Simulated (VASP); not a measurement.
A run of VASP 6.6.1:

File POSCAR:

```
Fe
1.0
    0.0000000000      2.4361501089      2.4361501089
    2.4361501089      0.0000000000      2.4361501089
    2.4361501089      2.4361501089      0.0000000000
Fe
2
Direct
    0.0000000000      0.0000000000      0.0000000000
    0.2500000000      0.2500000000      0.2500000000
```

File INCAR.step1:

```
SYSTEM = Fe
  PREC = Accurate
  ENCUT = 520
  EDIFF = 1E-6
  ISMEAR = -1
  SIGMA = 0.03
  LREAL = .False.
  LASPH = .True.
  NELM = 150
  ALGO = Normal
  ISIF = 2
  LWAVE = .False.
  LCHARG = .True.
  ISPIN = 2
  MAGMOM = 3 3
  LMAXMIX = 4
  GGA = PE
  NBANDS = 19
```

KPOINTS.step1

```
Automatic mesh
0
Gamma
  13 13 13
  0 0 0
```

File INCAR.step2:

```
SYSTEM = Fe
  PREC = Accurate
  ENCUT = 520
  EDIFF = 1E-6
  ISMEAR = -5
  SIGMA = 0.03
  LREAL = .False.
  LASPH = .True.
  NELM = 150
  ALGO = Normal
  ISIF = 2
  LWAVE = .False.
  LCHARG = .False.
  ISPIN = 2
  MAGMOM = 3 3
  LORBIT = 11
  LMAXMIX = 4
  GGA = PE
  NBANDS = 19
  NEDOS = 1001
  ICHARG = 11
```

Contents of KPOINTS.step2:

```
Automatic mesh
0
Gamma
  20 20 20
  0 0 0
```

Potentials or basis: VASP PAW PBE potentials, release 64 (Fe).

Run with:

```sh
$ cat potpaw_PBE.64/Fe/POTCAR > POTCAR
$ cp INCAR.step1 INCAR
$ cp KPOINTS.step1 KPOINTS
$ mpirun -np 1 vasp_std > vasp.out
$ cp INCAR.step2 INCAR
$ cp KPOINTS.step2 KPOINTS
$ mpirun -np 1 vasp_std > vasp.out
```

Hardware: 1 thread of Intel(R) Xeon(R) 6975P-C (Granite Rapids) (shared host).

**Question.** Estimate the wall time of this run.

**Answer.** Run time: 110 s on 1 thread of Intel(R) Xeon(R) 6975P-C (Granite Rapids), on a shared host, peak memory 0.31 GiB. Counts: k points 256.
